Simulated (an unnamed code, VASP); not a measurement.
**Al4SbN3 in VASP and in the unnamed code**

```xyz
8
Lattice="5.0707 0.0000 0.0356 0.0000 3.1672 0.0000 0.0392 0.0000 7.6263" Properties=species:S:1:pos:R:3 pbc="T T T"
N     0.0236    0.0000    1.7916
N    -0.0173    1.5836    6.8873
N     2.5357    1.5836    1.1491
Sb    2.4097    0.0000    4.6994
Al    1.8096    0.0000    1.9228
Al    1.8575    1.5836    7.0541
Al    4.4469    1.5836    1.1939
Al    4.8386    0.0000    5.9317
```

Alike in both runs: task single point; functional PBE; k mesh 6 × 8 × 4; occupations fermi-dirac, width 0.02 eV; no spin polarisation.

|  | VASP | unnamed code |
| --- | --- | --- |
| version | VASP 6.6.1 | unnamed code |
| potentials or method | VASP PAW PBE potentials, release 64 (N, Sb, Al) | plane waves, PAW |
| plane-wave cutoff (eV) | 600 | 420 |
| valence electrons in the cell | 32 | 42 |

```csv
,VASP,unnamed code,unnamed code less VASP
pressure (GPa),2.8,2.8,+0.09
"traceless stress, the component that is largest in VASP (GPa)",0.46,0.44,-0.024
rms of the force components (eV/Å),0.099,0.096,-0.0024
```

Atom by atom the forces differ by 0.011 eV/Å (rms over components). The functional is the same, so the differences come from potentials, cutoffs and numerics. VASP's potentials hold 32 valence electrons a cell and the unnamed code's 42, so a difference there can come from the potentials and not from the codes.

Neither program's run includes spin-orbit coupling.

Time and hardware:

- unnamed code: 11 s of wall time on 4 threads of an Arm Neoverse V2, started by `dft run input.yaml --threads 4 --pin off --max-ram 6451MiB --backend cpu --events-out ev --progress --plain --runs-dir out`.

Each run was timed once on a host shared with other jobs, which can slow it. A time includes anything else that the run computed. The unnamed code was a development build. These times show the scale of the cost.
